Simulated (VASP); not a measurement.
**Na4IN: relaxation of cell and atoms with PBE**

Crystal: Na4IN.

```
Na I N
1.0
     4.02269   -3.81954    0.00000
     4.02269    3.81954    0.00000
    -0.58911    0.00000    4.15553
Na I N
4 1 1
Direct
  0.71009 0.71009 0.94434
  0.80544 0.19456 0.50000
  0.19456 0.80544 0.50000
  0.28991 0.28991 0.05566
  0.50000 0.50000 0.50000
  0.00000 0.00000 0.00000
```

The cell was generated, and may not be a known phase.

```
Program                : VASP 6.6.1
Task                   : relaxation of cell and atoms
Functional             : PBE
Potentials or basis    : VASP PAW PBE potentials, release 64 (Na_pv, I, N)
Cutoff                 : 600 eV
k mesh                 : 2 × 2 × 3
Occupations            : gaussian, width 0.15 eV
Spin                   : no spin polarisation
Dipole correction      : no
Further INCAR settings : ALGO = Normal; EDIFF = 1e-07; IBRION = 2; EDIFFG = -0.08; NSW = 36; ISIF = 3
```

| Item | Value |
| --- | --- |
| Relaxed volume | 29.91 Å³/atom |
| Relaxed cell | a = 6.628 Å, b = 6.628 Å, c = 4.085 Å, α = 90.17°, β = 90.17°, γ = 90.26° |
| Space group after relaxing (to 0.1 Å) | Cmmm (No. 65) |
| Energy gained by relaxing | 790.4 meV/atom |
| Ionic steps | 13 |
| Pressure after relaxing | -0.1 GPa |
| Largest force after relaxing | 0.059 eV/Å |
| Band gap on the k mesh | zero (filled and empty bands overlap) |

Forces on the atoms (eV/Å):
```
Na   0.056  0.000  0.020
Na   0.000  0.046  0.000
Na   0.000 -0.046  0.000
Na  -0.056  0.000 -0.020
I    0.000  0.000  0.000
N    0.000  0.000  0.000
```

Stress tensor (GPa, compression positive):
```
 0.06  0.00  0.02
 0.00 -0.13  0.00
 0.02  0.00 -0.14
```

The path:
| step | energy change (eV) | largest force (eV/Å) | pressure (GPa) | volume (Å³) |
| --- | --- | --- | --- | --- |
| 1 | 0.0000 | 4.8177 | 17.41 | 127.70 |
| 2 | -4.3181 | 0.6007 | -0.11 | 174.21 |
| 3 | -4.3446 | 0.5498 | -0.40 | 177.05 |
| 4 | -4.3689 | 0.4667 | -0.92 | 182.81 |
| 5 | -4.4864 | 0.3903 | -0.47 | 178.75 |
| 6 | -4.6211 | 0.2232 | 0.69 | 170.86 |
| 7 | -4.6313 | 0.1407 | 1.39 | 167.24 |
| 8 | -4.7063 | 0.1543 | 0.86 | 171.76 |
| 9 | -4.7173 | 0.2250 | 0.56 | 175.15 |
| 10 | -4.7185 | 0.2064 | 0.62 | 174.45 |
| 11 | -4.7383 | 0.1208 | 0.00 | 178.98 |
| 12 | -4.7392 | 0.1129 | -0.16 | 180.22 |
| 13 | -4.7423 | 0.0589 | -0.07 | 179.46 |

Final structure:
```
Na I N
1.0
     4.66523   -4.69726    0.31672
     4.66523    4.69726    0.31672
    -0.29358    0.00000    4.07467
Na I N
4 1 1
Direct
  0.75362 0.75362 0.99733
  0.85033 0.14967 0.50000
  0.14967 0.85033 0.50000
  0.24638 0.24638 0.00267
  0.50000 0.50000 0.50000
  0.00000 0.00000 0.00000
```

Levels at points of the mesh, in eV from the Fermi level:
```csv
k point,band 17,band 18,band 19,band 20,band 21,band 22,band 23,band 24
"(0.00, 0.00, 0.00)",-2.65,-0.77,-0.56,-0.52,-0.07,0.92,3.47,4.00
"(0.50, 0.00, 0.00)",-2.65,-1.28,-0.77,-0.07,1.13,1.31,3.33,3.43
"(0.50, 0.50, 0.00)",-2.64,-0.90,-0.72,-0.07,1.30,2.20,2.37,2.40
```

It took 4.8 min on 1 thread of Intel Xeon 8481C, with other jobs on the host, peak memory 0.3 GiB.

Caveat: the k points lie up to 0.51 Å⁻¹ apart in the final cell; the volume moved by over 15 % at a fixed basis, so the end points are rough; semilocal functionals underestimate gaps, and a narrow one can read as zero; spin-orbit coupling is left out, which moves the levels of the heavy elements; the relaxation stopped at a loose force limit of 0.08 eV/Å, so its end isn't a converged minimum.
